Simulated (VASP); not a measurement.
Input of a VASP 6.6.1 run:

File INCAR:

```
SYSTEM = Br
ALGO     = Normal         ! electronic algorithm
EDIFF    = 1E-6           ! SCF threshold, eV
ENCUT    = 520            ! plane-wave cutoff, eV
GGA      = PE             ! functional
ISIF     = 2              ! what is computed and relaxed
ISMEAR   = 0              ! smearing method
IVDW     = 12             ! dispersion correction
LASPH    = .TRUE.         ! aspherical terms in the spheres
LCHARG   = .TRUE.         ! write CHGCAR
LELF     = .TRUE.         ! ELF
LREAL    = .FALSE.        ! projectors in reciprocal space
LVHAR    = .TRUE.       
LWAVE    = .FALSE.        ! write WAVECAR
NBANDS   = 22             ! bands
NELM     = 100            ! most SCF steps
PREC     = Accurate       ! precision mode
SIGMA    = 0.02           ! smearing width, eV
```

The input KPOINTS:

```
k-points
0
G
  6 6 4
  0 0 0
```

File POSCAR:

```
Br
1.0
    3.4964138306     -2.0739264156      0.0000000000
    3.4964138306      2.0739264156      0.0000000000
    0.0000000000      0.0000000000      8.5779303680
Br
4
Direct
    0.8490486369      0.1509513631      0.1190885894
    0.6509513631      0.3490486369      0.6190885894
    0.1509513631      0.8490486369      0.8809114106
    0.3490486369      0.6509513631      0.3809114106
```

Potentials or basis: VASP PAW PBE potentials, release 64 (Br).

Command:

```sh
$ cat potpaw_PBE.64/Br/POTCAR > POTCAR
$ mpirun -np 1 vasp_std > vasp.out
```

Estimate the dispersion energy per atom.

-0.232 eV.

Estimate the largest force.

0.008 eV/Å.

Predict the pressure.

0.0 GPa.

Forces on the atoms (eV/Å):
```
Br   0.000  0.002  0.008
Br   0.000 -0.002  0.008
Br   0.000 -0.002 -0.008
Br   0.000  0.002 -0.008
```

The PBE+D3(BJ) single point behind this (4 atoms in its input) took 40 s on one MPI rank of Intel Xeon 6975P-C (Granite Rapids). The host was shared, so the time is rough.
